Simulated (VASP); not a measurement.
# Mg2Sn in VASP: single point with PBE

Aim: the single point of Mg2Sn with PBE.

Program: VASP 6.6.1. These are calculated values, not measurements. Logs are shortened: lines on timing, memory, paths and dates and some standing lists are left out, and cuts for length are marked.

**1. The cell of the first run**

The cell holds a slab with vacuum, 15 atoms: a = 4.773 Å, b = 6.750 Å, c = 23.546 Å, α = 90.00°, β = 90.00°, γ = 90.00°.

**2. Single point, PBE**

Contents of INCAR:

```
PREC = Accurate
ENCUT = 520
EDIFF = 1E-6
ISMEAR = 0
SIGMA = 0.03
LREAL = F
LASPH = T
NELM = 120
ALGO = Normal
ISIF = 2
LWAVE = F
LCHARG = F
LDIPOL = T
IDIPOL = 3
DIPOL = 0.5 0.5 0.500
GGA = PE
NBANDS = 58
GGA_COMPAT = F
NELMDL = -8
```

Contents of KPOINTS:

```
regular mesh
0
Gamma
  6 4 1
```

Contents of POSCAR:

```
Mg2Sn
1.0
    4.7729708000      0.0000000000      0.0000000000
    0.0000000000      6.7500000000      0.0000000000
    0.0000000000      0.0000000000     23.5459000000
Sn Mg
5 10
Direct
    0.0000000000      0.0000000000      0.2853971470
    0.5000000000      0.5000000000      0.3963318928
    0.0000000000      0.0000000000      0.5000011434
    0.5000000000      0.5000000000      0.6036703963
    0.0000000000      0.0000000000      0.7146048737
    0.5000000000      0.2296963889      0.3003718837
    0.5000000000      0.7703036111      0.3003718837
    0.0000000000      0.7622234202      0.3943597971
    0.0000000000      0.2377765798      0.3943597971
    0.5000000000      0.2487011689      0.5000015862
    0.5000000000      0.7512988311      0.5000015862
    0.0000000000      0.7622241001      0.6056429479
    0.0000000000      0.2377758999      0.6056429479
    0.5000000000      0.2296970295      0.6996306144
    0.5000000000      0.7703029705      0.6996306144
```

Potentials or basis: VASP PAW PBE potentials, release 64 (Sn_d, Mg).

The run is started by

```
$ cat potpaw_PBE.64/Sn_d/POTCAR potpaw_PBE.64/Mg/POTCAR > POTCAR
$ mpirun -np 1 vasp_std > vasp.out
```

OUTCAR:

```text
PREC = Accurate
   ENCUT = 520
   EDIFF = 1E-6
   ISMEAR = 0
   LREAL = F
   LASPH = T
   NELM = 120
   ISIF = 2
   GGA = PE
   NELMDL = -8

 ion  position               nearest neighbor table
   1  0.000  0.000  0.285-   6 2.87   7 2.87   6 2.87   7 2.87   8 3.03   9 3.03
   2  0.500  0.500  0.396-   6 2.90   7 2.90   8 2.97   9 2.97   8 2.97   9 2.97  10 2.97  11 2.97

   3  0.000  0.000  0.500-  10 2.92  11 2.92  10 2.92  11 2.92   8 2.96   9 2.96  12 2.96  13 2.96

   4  0.500  0.500  0.604-  14 2.90  15 2.90  12 2.97  13 2.97  12 2.97  13 2.97  10 2.97  11 2.97

   5  0.000  0.000  0.715-  14 2.87  15 2.87  14 2.87  15 2.87  12 3.03  13 3.03
   6  0.500  0.230  0.300-   1 2.87   1 2.87   2 2.90   7 3.10   9 3.26   9 3.26   7 3.65
   7  0.500  0.770  0.300-   1 2.87   1 2.87   2 2.90   6 3.10   8 3.26   8 3.26   6 3.65
   8  0.000  0.762  0.394-   3 2.96   2 2.97   2 2.97   1 3.03   9 3.21   7 3.26   7 3.26  11 3.45
                            11 3.45   9 3.54
   9  0.000  0.238  0.394-   3 2.96   2 2.97   2 2.97   1 3.03   8 3.21   6 3.26   6 3.26  10 3.45
                            10 3.45   8 3.54
  10  0.500  0.249  0.500-   3 2.92   3 2.92   4 2.97   2 2.97  11 3.36  11 3.39  13 3.45  13 3.45
                             9 3.45   9 3.45
  11  0.500  0.751  0.500-   3 2.92   3 2.92   4 2.97   2 2.97  10 3.36  10 3.39  12 3.45  12 3.45
                             8 3.45   8 3.45
  12  0.000  0.762  0.606-   3 2.96   4 2.97   4 2.97   5 3.03  13 3.21  15 3.26  15 3.26  11 3.45
                            11 3.45  13 3.54
  13  0.000  0.238  0.606-   3 2.96   4 2.97   4 2.97   5 3.03  12 3.21  14 3.26  14 3.26  10 3.45
                            10 3.45  12 3.54
  14  0.500  0.230  0.700-   5 2.87   5 2.87   4 2.90  15 3.10  13 3.26  13 3.26  15 3.65
  15  0.500  0.770  0.700-   5 2.87   5 2.87   4 2.90  14 3.10  12 3.26  12 3.26  14 3.65

  LATTYP: Found a simple orthorhombic cell.
 ALAT       =     4.7729708000
 B/A-ratio  =     1.4142135544
 C/A-ratio  =     4.9331749526

  Lattice vectors:

 A1 = (   4.7729708000,   0.0000000000,   0.0000000000)
 A2 = (   0.0000000000,   6.7500000000,   0.0000000000)
 A3 = (   0.0000000000,   0.0000000000,  23.5459000000)

Analysis of symmetry for initial positions (statically):
=====================================================================
 Subroutine PRICEL returns:
 Original cell was already a primitive cell.

 Routine SETGRP: Setting up the symmetry group for a
 simple orthorhombic supercell.

 Subroutine GETGRP returns: Found  8 space group operations
 (whereof  8 operations were pure point group operations)
 out of a pool of  8 trial point group operations.

The static configuration has the point symmetry D_2h.

Analysis of symmetry for dynamics (positions and initial velocities):
=====================================================================
 Subroutine PRICEL returns:
 Original cell was already a primitive cell.

 Routine SETGRP: Setting up the symmetry group for a
 simple orthorhombic supercell.

 Subroutine GETGRP returns: Found  8 space group operations
 (whereof  8 operations were pure point group operations)
 out of a pool of  8 trial point group operations.

The dynamic configuration has the point symmetry D_2h.

 Subroutine INISYM returns: Found  8 space group operations
 (whereof  8 operations are pure point group operations),
 and found     1 'primitive' translations

----------------------------------------------------------------------------------------

                                     Primitive cell

  volume of cell :     758.5913

  direct lattice vectors                    reciprocal lattice vectors
     4.772970800  0.000000000  0.000000000     0.209513119  0.000000000  0.000000000
     0.000000000  6.750000000  0.000000000     0.000000000  0.148148148  0.000000000
     0.000000000  0.000000000 23.545900000     0.000000000  0.000000000  0.042470239

  length of vectors
     4.772970800  6.750000000 23.545900000     0.209513119  0.148148148  0.042470239

  position of ions in fractional coordinates (direct lattice)
     0.000000000  0.000000000  0.285397147
     0.500000000  0.500000000  0.396331893
     0.000000000  0.000000000  0.500001143
     0.500000000  0.500000000  0.603670396
     0.000000000  0.000000000  0.714604874
     0.500000000  0.229696389  0.300371884
     0.500000000  0.770303611  0.300371884
     0.000000000  0.762223420  0.394359797
     0.000000000  0.237776580  0.394359797
     0.500000000  0.248701169  0.500001586
     0.500000000  0.751298831  0.500001586
     0.000000000  0.762224100  0.605642948
     0.000000000  0.237775900  0.605642948
     0.500000000  0.229697030  0.699630614
     0.500000000  0.770302970  0.699630614

  ion indices of the primitive-cell ions
   primitive index   ion index
                 1           1
                 2           2
                 3           3
                 4           4
                 5           5
                 6           6
                 7           7
                 8           8
                 9           9
                10          10
                11          11
                12          12
                13          13
                14          14
                15          15

----------------------------------------------------------------------------------------

 KPOINTS: regular mesh

Automatic generation of k-mesh.
 Grid dimensions read from file:
 generate k-points for:    6    4    1

 Generating k-lattice:

  Cartesian coordinates                     Fractional coordinates (reciprocal lattice)
     0.034918853  0.000000000  0.000000000     0.166666667  0.000000000  0.000000000
     0.000000000  0.037037037  0.000000000     0.000000000  0.250000000  0.000000000
     0.000000000  0.000000000  0.042470239     0.000000000  0.000000000  1.000000000

  Length of vectors
     0.034918853  0.037037037  0.042470239

  Shift w.r.t. Gamma in fractional coordinates (k-lattice)
     0.000000000  0.000000000  0.000000000

 Subroutine IBZKPT returns following result:
 ===========================================

 Found     12 irreducible k-points:

 Following reciprocal coordinates:
            Coordinates               Weight
  0.000000  0.000000  0.000000      1.000000
  0.166667  0.000000  0.000000      2.000000
  0.333333  0.000000  0.000000      2.000000
  0.500000  0.000000  0.000000      1.000000
  0.000000  0.250000  0.000000      2.000000
  0.166667  0.250000  0.000000      4.000000
  0.333333  0.250000  0.000000      4.000000
  0.500000  0.250000  0.000000      2.000000
  0.000000  0.500000  0.000000      1.000000
  0.166667  0.500000  0.000000      2.000000
  0.333333  0.500000  0.000000      2.000000
  0.500000  0.500000  0.000000      1.000000
   k-points           NKPTS =     12   k-points in BZ     NKDIM =     12   number of bands    NBANDS=     58
   number of dos      NEDOS =    301   number of ions     NIONS =     15
   total plane-waves  NPLWV = 324000
   dimension x,y,z NGX =    36 NGY =   50 NGZ =  180
   dimension x,y,z NGXF=    72 NGYF=  100 NGZF=  360
   ions per type =               5  10
   NGX,Y,Z   is equivalent  to a cutoff of  12.54, 12.31, 12.71 a.u.
   NGXF,Y,Z  is equivalent  to a cutoff of  25.08, 24.63, 25.42 a.u.
 SYSTEM =  unknown system
   PREC   = accura    normal or accurate (medium, high low for compatibility)
   ISTART =      0    job   : 0-new  1-cont  2-samecut
   ICHARG =      2    charge: 1-file 2-atom 10-const
   ISPIN  =      1    spin polarized calculation?
   LNONCOLLINEAR =      F non collinear calculations
   LSORBIT =      F    spin-orbit coupling
   LASPH  =      T    aspherical Exc in radial PAW
   ENCUT  =  520.0 eV  38.22 Ry    6.18 a.u.   8.87 12.55 43.78*2*pi/ulx,y,z
   NELM   =    120;   NELMIN=  2; NELMDL= -8     # of ELM steps
   EDIFF  = 0.1E-05   stopping-criterion for ELM
   LREAL  =      F    real-space projection
   EDIFFG = 0.1E-04   stopping-criterion for IOM
   NSW    =      0    number of steps for IOM
   IBRION =     -1    ionic relax: 0-MD 1-quasi-New 2-CG
   NFREE  =      0    steps in history (QN), initial steepest desc. (CG)
   ISIF   =      2    stress and relaxation
   ISYM   =      2    0-nonsym 1-usesym 2-fastsym
   POTIM  = 0.5000    time-step for ionic-motion
   TEBEG  =    0.0;   TEEND  =   0.0 temperature during run
   PSTRESS=    0.0 pullay stress
   NELECT =      90.0000    total number of electrons
   NUPDOWN=      -1.0000    fix difference up-down
   EMIN   =  10.00;   EMAX   =-10.00  energy-range for DOS
   EFERMI =   0.00;   METHOD = LEGACY
   ISMEAR =     0;   SIGMA  =   0.03  broadening in eV -4-tet -1-fermi 0-gaus
   EFERMI_NEDOS =   21; number of points for ismear=-14 and -15
   IALGO  =     38    algorithm
   IMIX   =      4    mixing-type and parameters
     AMIX     =   0.40;   BMIX     =  1.00
     AMIX_MAG =   1.60;   BMIX_MAG =  1.00
  volume/ion in A,a.u.               =      50.57       341.28
  Fermi-wavevector in a.u.,A,eV,Ry     =   0.804427  1.520146  8.804358  0.647102
  Thomas-Fermi vector in A             =   1.912481
   LORBIT       =      0    0 simple, 1 ext, 2 COOP (PROOUT), +10 PAW based schemes
   GGA     = PE    functional components
   LHFCALC =     F    Hartree Fock is set to
   AEXX    =    0.0000 exact exchange contribution
   IVDW    =     0    specifies the selected vdW correction
   LEPSILON=     F    determine dielectric tensor
   LRPA    =     F    only Hartree local field effects (RPA)
 non-spin polarized calculation
 Gauss-broadening in eV      SIGMA  =   0.03
  energy-cutoff  :      520.00
  volume of cell :      758.59
 maximum number of plane-waves:     20488
 NGX is ok and might be reduce to    36
   NGX = 17   NGY = 25   NGZ = 87

 number of electron      90.0000034 magnetization

 dipolmoment           0.000000      0.000000     -0.001496 electrons x Angstroem

 Free energy of the ion-electron system (eV)
  ---------------------------------------------------
  ext. energy  EPLUGINS =         0.00000000
  ---------------------------------------------------
  free energy    TOTEN  =       -34.75249522 eV

  energy without entropy =      -34.75249522  energy(sigma->0) =      -34.75249522

 E-fermi :   0.2798     XC(G=0):  -5.1585

 val. band max:        0.1677098052   @ k =   0.5000   0.5000   0.0000
 cond. band min:       0.3927368171   @ k =   0.5000   0.0000   0.0000
 fundamental gap:      0.2250270120
 Fermi energy:         0.2797737230

 k-point     1 :       0.0000    0.0000    0.0000
  band No.  band energies     occupation
      1     -20.7129      2.00000
      2     -20.7093      2.00000
      3     -20.7063      2.00000
      4     -20.7022      2.00000
      5     -20.6818      2.00000
      6     -20.6783      2.00000
[... 49 lines left out ...]
     56       3.0281      0.00000
     57       3.2347      0.00000

 k-point     2 :       0.1667    0.0000    0.0000
  band No.  band energies     occupation
      1     -20.7129      2.00000
      2     -20.7093      2.00000
      3     -20.7056      2.00000
      4     -20.7015      2.00000
      5     -20.6822      2.00000
      6     -20.6787      2.00000
[... 593 lines left out ...]
  band No.  band energies     occupation
      1     -20.7128      2.00000
      2     -20.7092      2.00000
      3     -20.7038      2.00000
      4     -20.6997      2.00000
      5     -20.6835      2.00000
      6     -20.6799      2.00000
[... 49 lines left out ...]
     56       3.0116      0.00000
     57       3.1504      0.00000
 [bands above 57 left out]

------------------------ aborting loop because EDIFF is reached ----------------------------------------

 vacuum level on the upper side and lower side of the slab       (xc-potential included)        -0.114        -0.106

  FORCE on cell =-STRESS in cart. coord.  units (eV):
  Direction    XX          YY          ZZ          XY          YZ          ZX
  --------------------------------------------------------------------------------------
  -------------------------------------------------------------------------------------
  Total       -0.5109987     -0.1488635     -0.2793225     -0.0000000      0.0000000      0.0000000
  in kB       -1.0792511     -0.3144061     -0.5899410     -0.0000000      0.0000000      0.0000000
  external PRESSURE =      -0.6611994 kB  Pullay stress =       0.0000000 kB

 VOLUME and BASIS-vectors are now :
 -----------------------------------------------------------------------------
  energy-cutoff  :      520.00
  volume of cell :      758.59
      direct lattice vectors                 reciprocal lattice vectors
     4.772970800  0.000000000  0.000000000     0.209513119  0.000000000  0.000000000
     0.000000000  6.750000000  0.000000000     0.000000000  0.148148148  0.000000000
     0.000000000  0.000000000 23.545900000     0.000000000  0.000000000  0.042470239

 POSITION                                       TOTAL-FORCE (eV/Angst)
 -----------------------------------------------------------------------------------
      0.00000      0.00000      6.71993        -0.000000      0.000000      0.008443
      2.38649      3.37500      9.33199        -0.000000      0.000000     -0.002362
      0.00000      0.00000     11.77298        -0.000000      0.000000      0.000000
      2.38649      3.37500     14.21396        -0.000000      0.000000      0.002362
      0.00000      0.00000     16.82601        -0.000000      0.000000     -0.008443
      2.38649      1.55045      7.07253         0.000000     -0.000726      0.008059
      2.38649      5.19955      7.07253         0.000000      0.000726      0.008059
      0.00000      5.14501      9.28556        -0.000000      0.007832     -0.001005
      0.00000      1.60499      9.28556        -0.000000     -0.007832     -0.001005
      2.38649      1.67873     11.77299        -0.000000     -0.000674      0.000000
      2.38649      5.07127     11.77299        -0.000000      0.000674      0.000000
      0.00000      5.14501     14.26041        -0.000000      0.007832      0.001005
      0.00000      1.60499     14.26041        -0.000000     -0.007832      0.001005
      2.38649      1.55045     16.47343         0.000000     -0.000726     -0.008059
      2.38649      5.19955     16.47343        -0.000000      0.000726     -0.008059
 -----------------------------------------------------------------------------------
    total drift:                                0.000000      0.000000     -0.130041

  FREE ENERGIE OF THE ION-ELECTRON SYSTEM (eV)
  ---------------------------------------------------
  free  energy   TOTEN  =       -34.7524952180 eV

  energy  without entropy=      -34.7524952167  energy(sigma->0) =      -34.75249522

 vacuum level on the upper side and lower side of the slab         4.035         4.043
```

Run time: 34 min. Hardware: 1 thread of Intel Xeon 8259CL, shared host; peak memory 0.88 GiB.

Results:

| Property | Result |
| --- | --- |
| Free energy | -34.7525 eV |
| Largest force | 0.008 eV/Å |
| Band gap on the k mesh | zero (bands 45 and 46 overlap by 0.23 eV) |

Forces on the atoms (eV/Å):
```
Sn   0.000  0.000  0.008
Sn   0.000  0.000 -0.002
Sn   0.000  0.000  0.000
Sn   0.000  0.000  0.002
Sn   0.000  0.000 -0.008
Mg   0.000 -0.001  0.008
Mg   0.000  0.001  0.008
Mg   0.000  0.008 -0.001
Mg   0.000 -0.008 -0.001
Mg   0.000 -0.001  0.000
Mg   0.000  0.001  0.000
Mg   0.000  0.008  0.001
Mg   0.000 -0.008  0.001
Mg   0.000 -0.001 -0.008
Mg   0.000  0.001 -0.008
```

Caveat: spin-orbit coupling is left out, which moves the levels of the heavy elements.

The gap in the log of VASP goes by the Fermi energy; the results here count the filled bands.